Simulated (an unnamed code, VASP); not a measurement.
# One calculation of TaN, two programs

```
Ta N
1.0
     5.19600    0.00000    0.00000
    -2.59800    4.49987    0.00000
     0.00000    0.00000    2.91100
Ta N
3 3
Direct
  0.33333 0.66667 0.50000
  0.66667 0.33333 0.50000
  0.00000 0.00000 0.00000
  0.39285 0.00000 0.00000
  0.00000 0.39285 0.00000
  0.60715 0.60715 0.00000
```

Alike in both runs: task single point; functional r2SCAN; k mesh 6 × 6 × 9; no spin polarisation.

```csv
,VASP,unnamed code
version,VASP 6.6.1,unnamed code
potentials or method,"VASP PAW PBE potentials, release 64 (Ta_sv_GW, N), cutoff 770 eV","plane waves, PAW"
occupations,"gaussian, width 0.1 eV",gaussian
valence electrons in the cell,54,54
```

|  | VASP | unnamed code | unnamed code less VASP |
| --- | --- | --- | --- |
| pressure (GPa) | 0.5 | 0.3 | -0.16 |
| traceless stress, the component that is largest in VASP (GPa) | -0.34 | -0.22 | +0.117 |
| rms of the force components (eV/Å) | 0.006 | 0.012 | +0.0060 |

VASP's potentials were made for PBE, not for r2SCAN. Atom by atom the forces differ by 0.006 eV/Å (rms over components).

Neither program's run includes spin-orbit coupling.
